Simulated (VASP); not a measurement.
A run of VASP 6.6.1:

Contents of INCAR:

```
SYSTEM = BAsH2
ALGO     = Normal         ! electronic algorithm
DIPOL    = 0.5 0.5 0.497
EDIFF    = 1E-6           ! SCF threshold, eV
ENCUT    = 420            ! plane-wave cutoff, eV
GGA      = PE             ! functional
GGA_COMPAT= .False.      
IDIPOL   = 3            
ISIF     = 2              ! what is computed and relaxed
ISMEAR   = 0              ! smearing method
IVDW     = 12             ! dispersion correction
LASPH    = .True.         ! aspherical terms in the spheres
LCHARG   = .False.        ! write CHGCAR
LDIPOL   = .True.       
LREAL    = .False.        ! projectors in reciprocal space
LWAVE    = .False.        ! write WAVECAR
NBANDS   = 13             ! bands
NELM     = 120            ! most SCF steps
NELMDL   = -8           
PREC     = Accurate       ! precision mode
SIGMA    = 0.1            ! smearing width, eV
```

File KPOINTS:

```
k-points
0
Gamma
  6 6 1
  0 0 0
```

The input POSCAR:

```
BAsH2
1.0
    3.3149900000      0.0000000000      0.0000000000
   -1.6574950000      2.8708655533      0.0000000000
    0.0000000000      0.0000000000     32.0000000000
B As H
1 1 2
Direct
    0.3333333333      0.6666666667      0.5105729167
    0.6666666667      0.3333333333      0.4894270833
    0.3333333333      0.6666666667      0.5465104167
    0.6666666667      0.3333333333      0.4425520833
```

Potentials or basis: VASP PAW PBE potentials, release 64 (B, As, H).

Launch:

```sh
$ cat potpaw_PBE.64/B/POTCAR potpaw_PBE.64/As/POTCAR potpaw_PBE.64/H/POTCAR > POTCAR
$ mpirun -np 1 vasp_std > vasp.out
```

Hardware: 1 thread of Intel Xeon 8481C, on a shared host.

**Question.** How long does it take, and how much memory?

**Answer.** Run time: 44 s on 1 thread of Intel Xeon 8481C, on a shared host, peak memory 0.35 GiB. Counts: scf iterations 25, k points 7.
